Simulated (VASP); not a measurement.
# GaGe (F-43m) in VASP: settings compared, part 2 of 3

VASP 6.6.1. Earlier steps stand in the parts before.

## Step 4: Single point, PBE+D3(BJ)

This run uses another cell than the first one, of 26.28 Å³/atom.

File INCAR:

```
SYSTEM = GaGe
PREC = Accurate
ENCUT = 500
EDIFF = 1E-6
ISMEAR = 0
SIGMA = 0.1
LREAL = .FALSE.
LASPH = .TRUE.
NELM = 120
ALGO = Normal
ISIF = 2
LWAVE = .FALSE.
LCHARG = .FALSE.
GGA = PE
IVDW = 12
NBANDS = 20
NELECT = 27.1
GGA_COMPAT = .FALSE.
```

File KPOINTS:

```
Automatic mesh
0
G
  4 4 4
  0 0 0
```

File POSCAR:

```
GaGe
1.0
    0.0000000000      2.9731461223      2.9731461223
    2.9731461223      0.0000000000      2.9731461223
    2.9731461223      2.9731461223      0.0000000000
Ga Ge
1 1
Direct
    0.7500000000      0.7500000000      0.7500000000
    0.0000000000      0.0000000000      0.0000000000
```

Potentials or basis: VASP PAW PBE potentials, release 64 (Ga_d, Ge_d).

The run is started by

```
$ cat potpaw_PBE.64/Ga_d/POTCAR potpaw_PBE.64/Ge_d/POTCAR > POTCAR
$ mpirun -np 1 vasp_std > vasp.out
```

OUTCAR:

```text
SYSTEM = GaGe
   PREC = Accurate
   ENCUT = 500
   EDIFF = 1E-6
   ISMEAR = 0
   LREAL = .FALSE.
   LASPH = .TRUE.
   NELM = 120
   ISIF = 2
   GGA = PE
   IVDW = 12
   NELECT = 27.1
 IVDW          = 12

 ion  position               nearest neighbor table
   1  0.750  0.750  0.750-   2 2.57   2 2.57   2 2.57   2 2.57
   2  0.000  0.000  0.000-   1 2.57   1 2.57   1 2.57   1 2.57

  LATTYP: Found a face centered cubic cell.
 ALAT       =     5.9462922446

  Lattice vectors:

 A1 = (   0.0000000000,   2.9731461223,   2.9731461223)
 A2 = (   2.9731461223,   0.0000000000,   2.9731461223)
 A3 = (   2.9731461223,   2.9731461223,   0.0000000000)

Analysis of symmetry for initial positions (statically):
=====================================================================
 Subroutine PRICEL returns:
 Original cell was already a primitive cell.

 Routine SETGRP: Setting up the symmetry group for a
 face centered cubic supercell.

 Subroutine GETGRP returns: Found 24 space group operations
 (whereof 24 operations were pure point group operations)
 out of a pool of 48 trial point group operations.

The static configuration has the point symmetry T_d .

Analysis of symmetry for dynamics (positions and initial velocities):
=====================================================================
 Subroutine PRICEL returns:
 Original cell was already a primitive cell.

 Routine SETGRP: Setting up the symmetry group for a
 face centered cubic supercell.

 Subroutine GETGRP returns: Found 24 space group operations
 (whereof 24 operations were pure point group operations)
 out of a pool of 48 trial point group operations.

The dynamic configuration has the point symmetry T_d .

 Subroutine INISYM returns: Found 24 space group operations
 (whereof 24 operations are pure point group operations),
 and found     1 'primitive' translations

----------------------------------------------------------------------------------------

                                     Primitive cell

  volume of cell :      52.5628

  direct lattice vectors                    reciprocal lattice vectors
     0.000000000  2.973146122  2.973146122    -0.168172024  0.168172024  0.168172024
     2.973146122  0.000000000  2.973146122     0.168172024 -0.168172024  0.168172024
     2.973146122  2.973146122  0.000000000     0.168172024  0.168172024 -0.168172024

  length of vectors
     4.204663569  4.204663569  4.204663569     0.291282489  0.291282489  0.291282489

  position of ions in fractional coordinates (direct lattice)
     0.750000000  0.750000000  0.750000000
     0.000000000  0.000000000  0.000000000

  ion indices of the primitive-cell ions
   primitive index   ion index
                 1           1
                 2           2

----------------------------------------------------------------------------------------

 KPOINTS: Automatic mesh

Automatic generation of k-mesh.
 Grid dimensions read from file:
 generate k-points for:    4    4    4

 Generating k-lattice:

  Cartesian coordinates                     Fractional coordinates (reciprocal lattice)
    -0.042043006  0.042043006  0.042043006     0.250000000  0.000000000  0.000000000
     0.042043006 -0.042043006  0.042043006     0.000000000  0.250000000  0.000000000
     0.042043006  0.042043006 -0.042043006     0.000000000  0.000000000  0.250000000

  Length of vectors
     0.072820622  0.072820622  0.072820622

  Shift w.r.t. Gamma in fractional coordinates (k-lattice)
     0.000000000  0.000000000  0.000000000

 Subroutine IBZKPT returns following result:
 ===========================================

 Found      8 irreducible k-points:

 Following reciprocal coordinates:
            Coordinates               Weight
  0.000000  0.000000  0.000000      1.000000
  0.250000  0.000000  0.000000      8.000000
  0.500000  0.000000  0.000000      4.000000
  0.250000  0.250000  0.000000      6.000000
  0.500000  0.250000  0.000000     24.000000
 -0.250000  0.250000  0.000000     12.000000
  0.500000  0.500000  0.000000      3.000000
 -0.250000  0.500000  0.250000      6.000000
   k-points           NKPTS =      8   k-points in BZ     NKDIM =      8   number of bands    NBANDS=     20
   number of dos      NEDOS =    301   number of ions     NIONS =      2
   total plane-waves  NPLWV =  32768
   dimension x,y,z NGX =    32 NGY =   32 NGZ =   32
   dimension x,y,z NGXF=    64 NGYF=   64 NGZF=   64
   ions per type =               1   1
   NGX,Y,Z   is equivalent  to a cutoff of  12.65, 12.65, 12.65 a.u.
   NGXF,Y,Z  is equivalent  to a cutoff of  25.30, 25.30, 25.30 a.u.
 SYSTEM =  GaGe
   PREC   = accura    normal or accurate (medium, high low for compatibility)
   ISTART =      0    job   : 0-new  1-cont  2-samecut
   ICHARG =      2    charge: 1-file 2-atom 10-const
   ISPIN  =      1    spin polarized calculation?
   LNONCOLLINEAR =      F non collinear calculations
   LSORBIT =      F    spin-orbit coupling
   LASPH  =      T    aspherical Exc in radial PAW
   ENCUT  =  500.0 eV  36.75 Ry    6.06 a.u.   7.67  7.67  7.67*2*pi/ulx,y,z
   NELM   =    120;   NELMIN=  2; NELMDL= -5     # of ELM steps
   EDIFF  = 0.1E-05   stopping-criterion for ELM
   LREAL  =      F    real-space projection
   EDIFFG = 0.1E-04   stopping-criterion for IOM
   NSW    =      0    number of steps for IOM
   IBRION =     -1    ionic relax: 0-MD 1-quasi-New 2-CG
   NFREE  =      0    steps in history (QN), initial steepest desc. (CG)
   ISIF   =      2    stress and relaxation
   ISYM   =      2    0-nonsym 1-usesym 2-fastsym
   POTIM  = 0.5000    time-step for ionic-motion
   TEBEG  =    0.0;   TEEND  =   0.0 temperature during run
   PSTRESS=    0.0 pullay stress
   NELECT =      27.1000    total number of electrons
   NUPDOWN=      -1.0000    fix difference up-down
   EMIN   =  10.00;   EMAX   =-10.00  energy-range for DOS
   EFERMI =   0.00;   METHOD = LEGACY
   ISMEAR =     0;   SIGMA  =   0.10  broadening in eV -4-tet -1-fermi 0-gaus
   EFERMI_NEDOS =   21; number of points for ismear=-14 and -15
   IALGO  =     38    algorithm
   IMIX   =      4    mixing-type and parameters
     AMIX     =   0.40;   BMIX     =  1.00
     AMIX_MAG =   1.60;   BMIX_MAG =  1.00
  volume/ion in A,a.u.               =      26.28       177.36
  Fermi-wavevector in a.u.,A,eV,Ry     =   1.312719  2.480679 23.445973  1.723230
  Thomas-Fermi vector in A             =   2.443091
   LORBIT       =      0    0 simple, 1 ext, 2 COOP (PROOUT), +10 PAW based schemes
   GGA     = PE    functional components
   LHFCALC =     F    Hartree Fock is set to
   AEXX    =    0.0000 exact exchange contribution
   IVDW    =    12    specifies the selected vdW correction
   LEPSILON=     F    determine dielectric tensor
   LRPA    =     F    only Hartree local field effects (RPA)
 non-spin polarized calculation
 Gauss-broadening in eV      SIGMA  =   0.10
  energy-cutoff  :      500.00
  volume of cell :       52.56
 maximum number of plane-waves:      1363
 NGX is ok and might be reduce to    32

 number of electron      27.1000022 magnetization

 Free energy of the ion-electron system (eV)
  ---------------------------------------------------
  ext. energy  EPLUGINS =         0.00000000
  ---------------------------------------------------
  free energy    TOTEN  =        -6.76430403 eV

  energy without entropy =       -6.74959471  energy(sigma->0) =       -6.75694937

 E-fermi :   2.8454     XC(G=0):  -9.2285

 val. band max:        2.8094288959   @ k =  -0.2500   0.2500   0.0000
 cond. band min:       2.8968110860   @ k =   0.5000   0.0000   0.0000
 fundamental gap:      0.0873821900
 Fermi energy:         2.8453681368

 k-point     1 :       0.0000    0.0000    0.0000
  band No.  band energies     occupation
      1     -21.3486      2.00000
      2     -21.3486      2.00000
      3     -21.3486      2.00000
      4     -21.3337      2.00000
      5     -21.3337      2.00000
      6     -11.7809      2.00000
[... 12 lines left out ...]
     19       9.8742      0.00000
     20      12.9094      0.00000
[... 139 lines left out ...]
 k-point     8 :      -0.2500    0.5000    0.2500
  band No.  band energies     occupation
      1     -21.3484      2.00000
      2     -21.3471      2.00000
      3     -21.3445      2.00000
      4     -21.3341      2.00000
      5     -21.3322      2.00000
      6     -11.8086      2.00000
[... 12 lines left out ...]
     19      13.8995      0.00000
     20      14.5591      0.00000

------------------------ aborting loop because EDIFF is reached ----------------------------------------

 Edisp (eV)   -0.47588

 E8    (eV) :    -0.2187

  FORCE on cell =-STRESS in cart. coord.  units (eV):
  Direction    XX          YY          ZZ          XY          YZ          ZX
  --------------------------------------------------------------------------------------
  -------------------------------------------------------------------------------------
  Total      -0.90935    -0.90935    -0.90935     0.00000     0.00000    -0.00000
  in kB     -27.71802   -27.71802   -27.71802     0.00000     0.00000    -0.00000
  external pressure =      -27.72 kB  Pullay stress =        0.00 kB

 VOLUME and BASIS-vectors are now :
 -----------------------------------------------------------------------------
  energy-cutoff  :      500.00
  volume of cell :       52.56
      direct lattice vectors                 reciprocal lattice vectors
     0.000000000  2.973146122  2.973146122    -0.168172024  0.168172024  0.168172024
     2.973146122  0.000000000  2.973146122     0.168172024 -0.168172024  0.168172024
     2.973146122  2.973146122  0.000000000     0.168172024  0.168172024 -0.168172024

 POSITION                                       TOTAL-FORCE (eV/Angst)
 -----------------------------------------------------------------------------------
      4.45972      4.45972      4.45972        -0.000000     -0.000000      0.000000
      0.00000      0.00000      0.00000         0.000000      0.000000     -0.000000
 -----------------------------------------------------------------------------------
    total drift:                                0.000001      0.000001      0.000001

  FREE ENERGIE OF THE ION-ELECTRON SYSTEM (eV)
  ---------------------------------------------------
  free  energy   TOTEN  =        -7.2401830010 eV

  energy  without entropy=       -7.2254736776  energy(sigma->0) =       -7.23282834
```

stdout:

```text
POSCAR found type information on POSCAR GaGe
 POSCAR found :  2 types and       2 ions
 scaLAPACK will be used
 LDA part: xc-table for (Slater+PW92), standard interpolation
 POSCAR, INCAR and KPOINTS ok, starting setup
 FFT: planning ... GRIDC
 FFT: planning ... GRID_SOFT
 FFT: planning ... GRID
 WAVECAR not read
 entering main loop
 the old and the new charge density differ
 old charge density:    27.00000 new   27.10000
    0.210E+00
```

It took 17 s on 1 thread of Intel Xeon 8481C, shared host; peak memory 0.18 GiB.

Results:

```yaml
Free_energy: -7.2402 eV
Dispersion_energy_per_atom: -0.238 eV
```

Caveat: the k points lie up to 0.46 Å⁻¹ apart; the cell carries a net charge on a neutralising background, which shifts energy and pressure; the cell is charged against a uniform background, so pressure and absolute levels hang on convention; an odd number of electrons without spin polarisation forces a metal; a magnetic or distorted state may lie lower.

## Step 5: Single point, PBE

File INCAR:

```
PREC = Accurate
ENCUT = 500
EDIFF = 1E-6
ISMEAR = 0
SIGMA = 0.1
LREAL = F
LASPH = T
NELM = 120
ALGO = Normal
ISIF = 2
LWAVE = F
LCHARG = F
GGA = PE
NBANDS = 20
GGA_COMPAT = F
```

File KPOINTS:

```
Automatic mesh
0
Gamma
  4 4 4
```

File POSCAR:

```
GaGe
1.0
    0.0000000000      2.8978440000      2.8978440000
    2.8978440000      0.0000000000      2.8978440000
    2.8978440000      2.8978440000      0.0000000000
Ga Ge
1 1
Direct
    1.4840000000      0.9810000000      1.7370000000
    0.7340000000      0.2310000000      0.9870000000
```

Potentials or basis: VASP PAW PBE potentials, release 64 (Ga_d, Ge_d).

The run is started by

```
$ cat potpaw_PBE.64/Ga_d/POTCAR potpaw_PBE.64/Ge_d/POTCAR > POTCAR
$ mpirun -np 1 vasp_std > vasp.out
```

OUTCAR:

```text
PREC = Accurate
   ENCUT = 500
   EDIFF = 1E-6
   ISMEAR = 0
   LREAL = F
   LASPH = T
   NELM = 120
   ISIF = 2
   GGA = PE

 ion  position               nearest neighbor table
   1  0.484  0.981  0.737-   2 2.51   2 2.51   2 2.51   2 2.51
   2  0.734  0.231  0.987-   1 2.51   1 2.51   1 2.51   1 2.51

  LATTYP: Found a face centered cubic cell.
 ALAT       =     5.7956880000

  Lattice vectors:

 A1 = (   0.0000000000,   2.8978440000,   2.8978440000)
 A2 = (   2.8978440000,   0.0000000000,   2.8978440000)
 A3 = (   2.8978440000,   2.8978440000,   0.0000000000)

Analysis of symmetry for initial positions (statically):
=====================================================================
 Subroutine PRICEL returns:
 Original cell was already a primitive cell.

 Routine SETGRP: Setting up the symmetry group for a
 face centered cubic supercell.

 Subroutine GETGRP returns: Found 24 space group operations
 (whereof  1 operations were pure point group operations)
 out of a pool of 48 trial point group operations.

The static configuration has the point symmetry C_1 .
 The point group associated with its full space group is T_d .
[... 142 lines left out ...]
  free energy    TOTEN  =        -7.09637228 eV

  energy without entropy =       -7.08292618  energy(sigma->0) =       -7.08964923

 E-fermi :   3.3705     XC(G=0):  -9.5363

 val. band max:        3.3664069078   @ k =  -0.2500   0.2500   0.0000
 cond. band min:       3.4650146836   @ k =   0.5000   0.0000   0.0000
 fundamental gap:      0.0986077757
 Fermi energy:         3.3704733115

 k-point     1 :       0.0000    0.0000    0.0000
  band No.  band energies     occupation
      1     -20.8522      2.00000
      2     -20.8522      2.00000
      3     -20.8522      2.00000
      4     -20.8329      2.00000
      5     -20.8329      2.00000
      6     -11.2871      2.00000
[... 173 lines left out ...]
     19      15.1750      0.00000
     20      15.7964      0.00000

------------------------ aborting loop because EDIFF is reached ----------------------------------------

  FORCE on cell =-STRESS in cart. coord.  units (eV):
  Direction    XX          YY          ZZ          XY          YZ          ZX
  --------------------------------------------------------------------------------------
  -------------------------------------------------------------------------------------
  Total       -0.1177938     -0.1177938     -0.1177938     -0.0000000     -0.0000000      0.0000000
  in kB       -3.8777346     -3.8777346     -3.8777346     -0.0000000     -0.0000000      0.0000000
  external PRESSURE =      -3.8777346 kB  Pullay stress =       0.0000000 kB

 VOLUME and BASIS-vectors are now :
 -----------------------------------------------------------------------------
  energy-cutoff  :      500.00
  volume of cell :       48.67
      direct lattice vectors                 reciprocal lattice vectors
     0.000000000  2.897844000  2.897844000    -0.172542069  0.172542069  0.172542069
     2.897844000  0.000000000  2.897844000     0.172542069 -0.172542069  0.172542069
     2.897844000  2.897844000  0.000000000     0.172542069  0.172542069 -0.172542069

 POSITION                                       TOTAL-FORCE (eV/Angst)
 -----------------------------------------------------------------------------------
      4.97850      3.53827      4.24534        -0.000000     -0.000000     -0.000000
      3.52957      4.98719      2.79642         0.000000      0.000000      0.000000
 -----------------------------------------------------------------------------------
    total drift:                               -0.000058     -0.000163      0.000070

  FREE ENERGIE OF THE ION-ELECTRON SYSTEM (eV)
  ---------------------------------------------------
  free  energy   TOTEN  =        -7.0963722766 eV

  energy  without entropy=       -7.0829261777  energy(sigma->0) =       -7.08964923
```

OSZICAR:

```text
N       E                     dE             d eps       ncg     rms          rms(c)
DAV:   1     0.157302828530E+03    0.15730E+03   -0.13418E+04   344   0.288E+03
DAV:   2     0.139757543465E+02   -0.14333E+03   -0.13979E+03   324   0.502E+02
DAV:   3    -0.649097742629E+01   -0.20467E+02   -0.20369E+02   356   0.130E+02
DAV:   4    -0.712193793303E+01   -0.63096E+00   -0.63059E+00   376   0.248E+01
DAV:   5    -0.713182554775E+01   -0.98876E-02   -0.98865E-02   356   0.339E+00    0.220E+00
DAV:   6    -0.709977225470E+01    0.32053E-01   -0.76070E-02   400   0.394E+00    0.127E+00
DAV:   7    -0.709528242031E+01    0.44898E-02   -0.29776E-02   420   0.193E+00    0.271E-01
DAV:   8    -0.709608269382E+01   -0.80027E-03   -0.59471E-03   364   0.912E-01    0.606E-02
DAV:   9    -0.709632502576E+01   -0.24233E-03   -0.63181E-04   360   0.331E-01    0.238E-02
DAV:  10    -0.709636402698E+01   -0.39001E-04   -0.78536E-05   384   0.773E-02    0.860E-03
DAV:  11    -0.709637207787E+01   -0.80509E-05   -0.16681E-05   324   0.340E-02    0.115E-03
DAV:  12    -0.709637227656E+01   -0.19869E-06   -0.92826E-07   296   0.123E-02
   1 F= -.70963723E+01 E0= -.70896492E+01  d E =-.134461E-01
```

stdout:

```text
POSCAR found type information on POSCAR GaGe
 POSCAR found :  2 types and       2 ions
 scaLAPACK will be used
 LDA part: xc-table for (Slater+PW92), standard interpolation
 POSCAR, INCAR and KPOINTS ok, starting setup
 FFT: planning ... GRIDC
 FFT: planning ... GRID_SOFT
 FFT: planning ... GRID
 WAVECAR not read
 entering main loop
```

Run time: 5.9 s. Hardware: 1 thread of Intel Xeon 8481C, shared host; peak memory 0.16 GiB.

Results:

```yaml
Free_energy: -7.0964 eV
Pressure: -0.4 GPa
Band_gap_on_the_k_mesh: zero (an odd number of electrons rules out a gap without spin polarisation)
```

Caveat: the k points lie up to 0.47 Å⁻¹ apart, too coarse for converged energies and pressures of a metal; an odd number of electrons without spin polarisation forces a metal; a magnetic or distorted state may lie lower.

[end of part 2 of 3]

The gap in the log of VASP goes by the Fermi energy; the results here count the filled bands.